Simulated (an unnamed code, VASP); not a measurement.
# AlN2: VASP beside the unnamed code

The input INCAR:

```
  PREC = Accurate
  ENCUT = 520
  EDIFF = 1E-6
  ISMEAR = 0
  SIGMA = 0.1
  LREAL = False
  LASPH = True
  NELM = 100
  ALGO = Normal
  ISIF = 2
  LWAVE = False
  LCHARG = False
  GGA = PE
  NBANDS = 22
```

Contents of KPOINTS:

```
Automatic mesh
0
Gamma
  8 6 6
```

POSCAR

```
AlN2
1.0
    0.0000000000      0.0000000000      2.7953250181
    3.9128703368      0.0000000000      0.0000000000
    0.0000000000      4.7268612079      0.0000000000
Al N
2 4
Direct
    0.5000000000      0.5000000000      0.5000000000
    0.0000000000      0.0000000000      0.0000000000
    0.5000000000      0.3663618414      0.9083085676
    0.0000000000      0.8663618414      0.5916914324
    0.5000000000      0.6336381586      0.0916914324
    0.0000000000      0.1336381586      0.4083085676
```

Input for the unnamed code:

```yaml
crystal:
  lattice:
    - [0.0, 0.0, 2.7953250181]
    - [3.9128703368, 0.0, 0.0]
    - [0.0, 4.7268612079, 0.0]
  atoms:
    - { symbol: Al, position: [0.5, 0.5, 0.5] }
    - { symbol: Al, position: [0.0, 0.0, 0.0] }
    - { symbol: "N", position: [0.5, 0.3663618414, 0.9083085676] }
    - { symbol: "N", position: [0.0, 0.8663618414, 0.5916914324] }
    - { symbol: "N", position: [0.5, 0.6336381586, 0.0916914324] }
    - { symbol: "N", position: [0.0, 0.1336381586, 0.4083085676] }
basis:
  ecutwfc: 420
kpoints:
  mp_grid: { grid: [8, 6, 6] }
hamiltonian:
  xc: pbe
scf:
  occupations: { method: gaussian, width: 0.1 }
output:
  forces: true
  stress: true
  eigenvalues: true
```

Alike in both runs: task single point; functional PBE; k mesh 8 × 6 × 6; occupations gaussian, width 0.1 eV; no spin polarisation.

|  | VASP | unnamed code |
| --- | --- | --- |
| version | VASP 6.6.1 | unnamed code |
| potentials or method | VASP PAW PBE potentials, release 64 (Al, N) | scalar-relativistic, plane waves, PAW |
| plane-wave cutoff (eV) | 520 | 420 |
| valence electrons in the cell | 26 | 26 |

|  | VASP | unnamed code | unnamed code less VASP |
| --- | --- | --- | --- |
| gap on the k mesh at the Fermi level (eV) | none | none | - |
| pressure (GPa) | -0.2 | -0.1 | +0.10 |
| traceless stress, the component that is largest in VASP (GPa) | 0.66 | 0.66 | +0.002 |
| rms of the force components (eV/Å) | 0.046 | 0.005 | -0.0408 |

Atom by atom the forces differ by 0.045 eV/Å (rms over components). A gap of «none» marks a metal or a gap that the smearing closes. The functional is the same, so the differences come from potentials, cutoffs and numerics.

Run times:

|  | VASP | unnamed code |
| --- | --- | --- |
| wall time | not given | 3.5 s |
| run on | 1 core | 1 thread |
| processor | Intel Xeon Platinum 8488C (Sapphire Rapids) | Arm Neoverse V2 |
| launch command | `mpirun -np 1 vasp_std > vasp.out` | `dft run input.yaml --threads 1 --pin off --max-ram 2560MiB --backend cpu --events-out ev --progress --plain --runs-dir out` |

Each run was timed once on a shared host, so it is rough. A time includes anything else that the run computed. The unnamed code was a development build.
